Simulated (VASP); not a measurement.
# SiTe7 (P-6m2) in VASP: single point with PBE

Aim: the single point of SiTe7 with PBE.

Everything below comes from runs of VASP 6.6.1. Logs are shortened: lines on timing, memory, paths and dates and some standing lists are left out, and cuts for length are marked.

## Step 1: The cell of the first run

Symmetry: P-6m2, No. 187, hexagonal system. Conventional cell: a = 7.939 Å, b = 7.939 Å, c = 4.317 Å, α = 90.00°, β = 90.00°, γ = 120.00°. Si (site symmetry -6m2) has 6 Te at 2.91 Å within 3.8 Å. Te (site symmetry mm2) has 10 Te at 3.15 to 3.97 Å and 2 Si at 3.97 Å within 4.1 Å. Within 3.8 Å of Te (site symmetry mm2) lie 2 Si at 2.91 Å and 6 Te at 3.29 to 3.38 Å. Within 4.1 Å of Te (site symmetry -6m2) lie 12 Te at 3.15 to 3.98 Å.

The cell was generated, and may not be a known phase.

## Step 2: Single point, PBE

The input, INCAR:

```
  PREC = Accurate
  ENCUT = 500
  EDIFF = 1E-6
  ISMEAR = 0
  SIGMA = 0.2
  LREAL = False
  LASPH = True
  NELM = 120
  ALGO = Normal
  ISIF = 2
  LWAVE = False
  LCHARG = False
  GGA = PE
  NBANDS = 33
  GGA_COMPAT = False
```

The input, KPOINTS:

```
regular mesh
0
Gamma
  3 3 3
```

The input, POSCAR:

```
SiTe7
1.0
    7.9388767465     -0.0000000029      0.0000000000
   -3.9694383707      6.8752689414      0.0000000000
    0.0000000000      0.0000000000      4.3166173571
Si Te
1 7
Direct
    0.6666666667      0.3333333333      0.5000000000
    0.1666620104      0.3333240208      0.5000000000
    0.6666759792      0.8333379896      0.5000000000
    0.1666620104      0.8333379896      0.5000000000
    0.8087705641      0.1912294359      0.0000000000
    0.3824588719      0.1912294359      0.0000000000
    0.8087705641      0.6175411281      0.0000000000
    0.3333333333      0.6666666667      0.0000000000
```

Potentials or basis: VASP PAW PBE potentials, release 64 (Si, Te).

On the command line:

```
cat potpaw_PBE.64/Si/POTCAR potpaw_PBE.64/Te/POTCAR > POTCAR
mpirun -np 1 vasp_std > vasp.out
```

OUTCAR:

```text
PREC = Accurate
   ENCUT = 500
   EDIFF = 1E-6
   ISMEAR = 0
   LREAL = False
   LASPH = True
   NELM = 120
   ISIF = 2
   GGA = PE

 ion  position               nearest neighbor table
   1  0.667  0.333  0.500-   7 2.91   7 2.91   5 2.91   5 2.91   6 2.91   6 2.91
   2  0.167  0.333  0.500-   8 3.15   8 3.15   5 3.29   5 3.29   6 3.29   6 3.29
   3  0.667  0.833  0.500-   8 3.15   8 3.15   5 3.29   5 3.29   7 3.29   7 3.29
   4  0.167  0.833  0.500-   8 3.15   8 3.15   6 3.29   6 3.29   7 3.29   7 3.29
   5  0.809  0.191  0.000-   1 2.91   1 2.91   3 3.29   3 3.29   2 3.29   2 3.29   7 3.38   6 3.38

   6  0.382  0.191  0.000-   1 2.91   1 2.91   4 3.29   4 3.29   2 3.29   2 3.29   7 3.38   5 3.38

   7  0.809  0.618  0.000-   1 2.91   1 2.91   4 3.29   4 3.29   3 3.29   3 3.29   5 3.38   6 3.38

   8  0.333  0.667  0.000-   4 3.15   4 3.15   2 3.15   2 3.15   3 3.15   3 3.15

  LATTYP: Found a hexagonal cell.
 ALAT       =     7.9388767465
 C/A-ratio  =     0.5437314994

  Lattice vectors:

 A1 = (   7.9388767465,  -0.0000000029,   0.0000000000)
 A2 = (  -3.9694383707,   6.8752689414,   0.0000000000)
 A3 = (   0.0000000000,   0.0000000000,   4.3166173571)

Analysis of symmetry for initial positions (statically):
=====================================================================
 Subroutine PRICEL returns:
 Original cell was already a primitive cell.

 Routine SETGRP: Setting up the symmetry group for a
 hexagonal supercell.

 Subroutine GETGRP returns: Found 12 space group operations
 (whereof 12 operations were pure point group operations)
 out of a pool of 24 trial point group operations.

The static configuration has the point symmetry D_3h.

Analysis of symmetry for dynamics (positions and initial velocities):
=====================================================================
 Subroutine PRICEL returns:
 Original cell was already a primitive cell.

 Routine SETGRP: Setting up the symmetry group for a
 hexagonal supercell.

 Subroutine GETGRP returns: Found 12 space group operations
 (whereof 12 operations were pure point group operations)
 out of a pool of 24 trial point group operations.

The dynamic configuration has the point symmetry D_3h.

 Subroutine INISYM returns: Found 12 space group operations
 (whereof 12 operations are pure point group operations),
 and found     1 'primitive' translations

----------------------------------------------------------------------------------------

                                     Primitive cell

  volume of cell :     235.6092

  direct lattice vectors                    reciprocal lattice vectors
     7.938876747 -0.000000003  0.000000000     0.125962404  0.072724428  0.000000000
    -3.969438371  6.875268941  0.000000000     0.000000000  0.145448856  0.000000000
     0.000000000  0.000000000  4.316617357     0.000000000  0.000000000  0.231662878

  length of vectors
     7.938876747  7.938876746  4.316617357     0.145448856  0.145448856  0.231662878

  position of ions in fractional coordinates (direct lattice)
     0.666666667  0.333333333  0.500000000
     0.166662010  0.333324021  0.500000000
     0.666675979  0.833337990  0.500000000
     0.166662010  0.833337990  0.500000000
     0.808770564  0.191229436  0.000000000
     0.382458872  0.191229436  0.000000000
     0.808770564  0.617541128  0.000000000
     0.333333333  0.666666667  0.000000000

  ion indices of the primitive-cell ions
   primitive index   ion index
                 1           1
                 2           2
                 3           3
                 4           4
                 5           5
                 6           6
                 7           7
                 8           8

----------------------------------------------------------------------------------------

 KPOINTS: regular mesh

Automatic generation of k-mesh.
 Grid dimensions read from file:
 generate k-points for:    3    3    3

 Generating k-lattice:

  Cartesian coordinates                     Fractional coordinates (reciprocal lattice)
     0.041987468  0.024241476  0.000000000     0.333333333  0.000000000  0.000000000
     0.000000000  0.048482952  0.000000000    -0.000000000  0.333333333  0.000000000
     0.000000000  0.000000000  0.077220959     0.000000000  0.000000000  0.333333333

  Length of vectors
     0.048482952  0.048482952  0.077220959

  Shift w.r.t. Gamma in fractional coordinates (k-lattice)
     0.000000000  0.000000000  0.000000000

 Subroutine IBZKPT returns following result:
 ===========================================

 Found      6 irreducible k-points:

 Following reciprocal coordinates:
            Coordinates               Weight
  0.000000  0.000000  0.000000      1.000000
  0.333333 -0.000000  0.000000      6.000000
  0.333333  0.333333  0.000000      2.000000
  0.000000  0.000000  0.333333      2.000000
  0.333333 -0.000000  0.333333     12.000000
  0.333333  0.333333  0.333333      4.000000
   k-points           NKPTS =      6   k-points in BZ     NKDIM =      6   number of bands    NBANDS=     33
   number of dos      NEDOS =    301   number of ions     NIONS =      8
   total plane-waves  NPLWV = 115200
   dimension x,y,z NGX =    60 NGY =   60 NGZ =   32
   dimension x,y,z NGXF=   120 NGYF=  120 NGZF=   64
   ions per type =               1   7
   NGX,Y,Z   is equivalent  to a cutoff of  12.56, 12.56, 12.32 a.u.
   NGXF,Y,Z  is equivalent  to a cutoff of  25.13, 25.13, 24.65 a.u.
 SYSTEM =  unknown system
   PREC   = accura    normal or accurate (medium, high low for compatibility)
   ISTART =      0    job   : 0-new  1-cont  2-samecut
   ICHARG =      2    charge: 1-file 2-atom 10-const
   ISPIN  =      1    spin polarized calculation?
   LNONCOLLINEAR =      F non collinear calculations
   LSORBIT =      F    spin-orbit coupling
   LASPH  =      T    aspherical Exc in radial PAW
   ENCUT  =  500.0 eV  36.75 Ry    6.06 a.u.  14.47 14.47  7.87*2*pi/ulx,y,z
   NELM   =    120;   NELMIN=  2; NELMDL= -5     # of ELM steps
   EDIFF  = 0.1E-05   stopping-criterion for ELM
   LREAL  =      F    real-space projection
   EDIFFG = 0.1E-04   stopping-criterion for IOM
   NSW    =      0    number of steps for IOM
   IBRION =     -1    ionic relax: 0-MD 1-quasi-New 2-CG
   NFREE  =      0    steps in history (QN), initial steepest desc. (CG)
   ISIF   =      2    stress and relaxation
   ISYM   =      2    0-nonsym 1-usesym 2-fastsym
   POTIM  = 0.5000    time-step for ionic-motion
   TEBEG  =    0.0;   TEEND  =   0.0 temperature during run
   PSTRESS=    0.0 pullay stress
   NELECT =      46.0000    total number of electrons
   NUPDOWN=      -1.0000    fix difference up-down
   EMIN   =  10.00;   EMAX   =-10.00  energy-range for DOS
   EFERMI =   0.00;   METHOD = LEGACY
   ISMEAR =     0;   SIGMA  =   0.20  broadening in eV -4-tet -1-fermi 0-gaus
   EFERMI_NEDOS =   21; number of points for ismear=-14 and -15
   IALGO  =     38    algorithm
   IMIX   =      4    mixing-type and parameters
     AMIX     =   0.40;   BMIX     =  1.00
     AMIX_MAG =   1.60;   BMIX_MAG =  1.00
  volume/ion in A,a.u.               =      29.45       198.75
  Fermi-wavevector in a.u.,A,eV,Ry     =   0.949722  1.794715 12.272082  0.901973
  Thomas-Fermi vector in A             =   2.078032
   LORBIT       =      0    0 simple, 1 ext, 2 COOP (PROOUT), +10 PAW based schemes
   GGA     = PE    functional components
   LHFCALC =     F    Hartree Fock is set to
   AEXX    =    0.0000 exact exchange contribution
   IVDW    =     0    specifies the selected vdW correction
   LEPSILON=     F    determine dielectric tensor
   LRPA    =     F    only Hartree local field effects (RPA)
 non-spin polarized calculation
 Gauss-broadening in eV      SIGMA  =   0.20
  energy-cutoff  :      500.00
  volume of cell :      235.61
 maximum number of plane-waves:      5997
 NGX is ok and might be reduce to    60

 number of electron      46.0000005 magnetization

 Free energy of the ion-electron system (eV)
  ---------------------------------------------------
  ext. energy  EPLUGINS =         0.00000000
  ---------------------------------------------------
  free energy    TOTEN  =       -25.07001950 eV

  energy without entropy =      -24.93320814  energy(sigma->0) =      -25.00161382

 E-fermi :   6.9859     XC(G=0):  -9.6196

 val. band max:        6.9803960936   @ k =   0.3333   0.3333   0.3333
 cond. band min:       7.0230064174   @ k =   0.3333   0.3333   0.0000
 fundamental gap:      0.0426103239
 Fermi energy:         6.9859114209

 k-point     1 :       0.0000    0.0000    0.0000
  band No.  band energies     occupation
      1      -6.8035      2.00000
      2      -5.1687      2.00000
      3      -4.8302      2.00000
      4      -4.8302      2.00000
      5      -3.6637      2.00000
      6      -3.6637      2.00000
[... 25 lines left out ...]
     32       9.9658      0.00000
     33      10.4330      0.00000

 k-point     2 :       0.3333   -0.0000    0.0000
  band No.  band energies     occupation
      1      -6.5450      2.00000
      2      -5.7193      2.00000
      3      -5.0281      2.00000
      4      -4.9285      2.00000
      5      -3.4689      2.00000
      6      -3.2133      2.00000
[... 25 lines left out ...]
     32      10.3786      0.00000
     33      10.5677      0.00000

 k-point     3 :       0.3333    0.3333    0.0000
  band No.  band energies     occupation
      1      -6.2390      2.00000
      2      -5.9418      2.00000
      3      -5.6585      2.00000
      4      -4.2325      2.00000
      5      -4.0084      2.00000
      6      -2.6380      2.00000
[... 25 lines left out ...]
     32       9.7573      0.00000
     33      11.6912      0.00000

 k-point     4 :       0.0000    0.0000    0.3333
  band No.  band energies     occupation
      1      -6.0478      2.00000
      2      -4.7401      2.00000
      3      -4.3005      2.00000
      4      -4.3005      2.00000
      5      -3.8848      2.00000
      6      -3.6014      2.00000
[... 25 lines left out ...]
     32      10.3397      0.00000
     33      11.5451      0.00000

 k-point     5 :       0.3333   -0.0000    0.3333
  band No.  band energies     occupation
      1      -5.8106      2.00000
      2      -5.1222      2.00000
      3      -4.5383      2.00000
      4      -4.3705      2.00000
      5      -3.7155      2.00000
      6      -3.5195      2.00000
[... 25 lines left out ...]
     32      10.8145      0.00000
     33      11.9638      0.00000

 k-point     6 :       0.3333    0.3333    0.3333
  band No.  band energies     occupation
      1      -5.4972      2.00000
      2      -5.3815      2.00000
      3      -4.9681      2.00000
      4      -3.9236      2.00000
      5      -3.8560      2.00000
      6      -3.5561      2.00000
[... 25 lines left out ...]
     32      10.7485      0.00000
     33      12.7373      0.00000

------------------------ aborting loop because EDIFF is reached ----------------------------------------

  FORCE on cell =-STRESS in cart. coord.  units (eV):
  Direction    XX          YY          ZZ          XY          YZ          ZX
  --------------------------------------------------------------------------------------
  -------------------------------------------------------------------------------------
  Total       -0.0231472     -0.0231472     -0.2017489     -0.0000000      0.0000000      0.0000000
  in kB       -0.1574041     -0.1574041     -1.3719219     -0.0000000      0.0000000      0.0000000
  external PRESSURE =      -0.5622434 kB  Pullay stress =       0.0000000 kB

 VOLUME and BASIS-vectors are now :
 -----------------------------------------------------------------------------
  energy-cutoff  :      500.00
  volume of cell :      235.61
      direct lattice vectors                 reciprocal lattice vectors
     7.938876747 -0.000000003  0.000000000     0.125962404  0.072724428  0.000000000
    -3.969438371  6.875268941  0.000000000     0.000000000  0.145448856  0.000000000
     0.000000000  0.000000000  4.316617357     0.000000000  0.000000000  0.231662878

 POSITION                                       TOTAL-FORCE (eV/Angst)
 -----------------------------------------------------------------------------------
      3.96944      2.29176      2.15831        -0.000000     -0.000000     -0.000000
      0.00000      2.29169      2.15831         0.000000      0.026089     -0.000000
      1.98477      5.72942      2.15831        -0.022594     -0.013045     -0.000000
     -1.98477      5.72942      2.15831         0.022594     -0.013045     -0.000000
      5.66166      1.31475      0.00000        -0.004217      0.002435     -0.000000
      2.27722      1.31475      0.00000         0.004217      0.002435     -0.000000
      3.96944      4.24576      0.00000        -0.000000     -0.004870      0.000000
      0.00000      4.58351      0.00000         0.000000     -0.000000     -0.000000
 -----------------------------------------------------------------------------------
    total drift:                               -0.000000      0.000000      0.000000

  FREE ENERGIE OF THE ION-ELECTRON SYSTEM (eV)
  ---------------------------------------------------
  free  energy   TOTEN  =       -25.0700195022 eV

  energy  without entropy=      -24.9332081402  energy(sigma->0) =      -25.00161382
```

Run time: 61 s. Hardware: 1 thread of Intel Xeon (Emerald Rapids), shared host; peak memory 0.33 GiB.

What came out:

```yaml
Free_energy: -25.0700 eV
Pressure: -0.1 GPa
Largest_force: 0.026 eV/Å
Band_gap_on_the_k_mesh: zero (bands 23 and 24 overlap by 0.53 eV)
```

Forces in eV/Å, atoms in the order of the input:
```
Si   0.000  0.000  0.000
Te   0.000  0.026  0.000
Te  -0.023 -0.013  0.000
Te   0.023 -0.013  0.000
Te  -0.004  0.002  0.000
Te   0.004  0.002  0.000
Te   0.000 -0.005  0.000
Te   0.000  0.000  0.000
```

Caveat: the k points lie up to 0.49 Å⁻¹ apart, too coarse for converged energies and pressures of a metal; spin-orbit coupling is left out, which moves the levels of the heavy elements.

The gap in the log of VASP goes by the Fermi energy; the results here count the filled bands.